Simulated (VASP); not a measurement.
Write the native input for VASP 6.6.1 that does the following.

```
Task                   : single point
Functional             : PBE
Potentials or basis    : VASP PAW PBE potentials, release 64 (In_d, Pd)
Cutoff                 : 500 eV
k mesh                 : 7 × 7 × 7
Occupations            : fermi-dirac, width 0.05 eV
Spin                   : no spin polarisation
Dipole correction      : no
Further INCAR settings : ALGO = Normal; EDIFF = 1e-06; NBANDS = 18
```

The structure of InPd lies in POSCAR:

```
InPd
1.0
    3.2718847800      0.0327188478      0.0000000000
    0.0327188478      3.2718847800      0.0000000000
    0.0000000000      0.0000000000      3.2718847800
In Pd
1 1
Direct
    0.0000000000      0.0000000000      0.0000000000
    0.5000000000      0.5000000000      0.5000000000
```

These files were run (other wordings do the same):

INCAR

```
  ALGO = Normal
  EDIFF = 1E-6
  ENCUT = 500
  GGA = PE
  GGA_COMPAT = False
  ISIF = 2
  ISMEAR = -1
  LASPH = True
  LCHARG = False
  LREAL = False
  LWAVE = False
  NBANDS = 18
  NELM = 120
  PREC = Accurate
  SIGMA = 0.05
```

KPOINTS

```
k-points
0
Gamma
  7 7 7
```

Potentials or basis: VASP PAW PBE potentials, release 64 (In_d, Pd).

Run with:

```console
$ cat potpaw_PBE.64/In_d/POTCAR potpaw_PBE.64/Pd/POTCAR > POTCAR
$ mpirun -np 1 vasp_std > vasp.out
```

Results of the run:

```json
{
 "Pressure": "4.0 GPa",
 "Band gap on the k mesh": "zero (an odd number of electrons rules out a gap without spin polarisation)"
}
```

Caveat: the cell stands under pressure; spin-orbit coupling is left out, which moves the levels of the heavy elements.

Run time: 37 s on 1 thread of Intel Xeon 8259CL (shared host), peak memory 0.16 GiB.
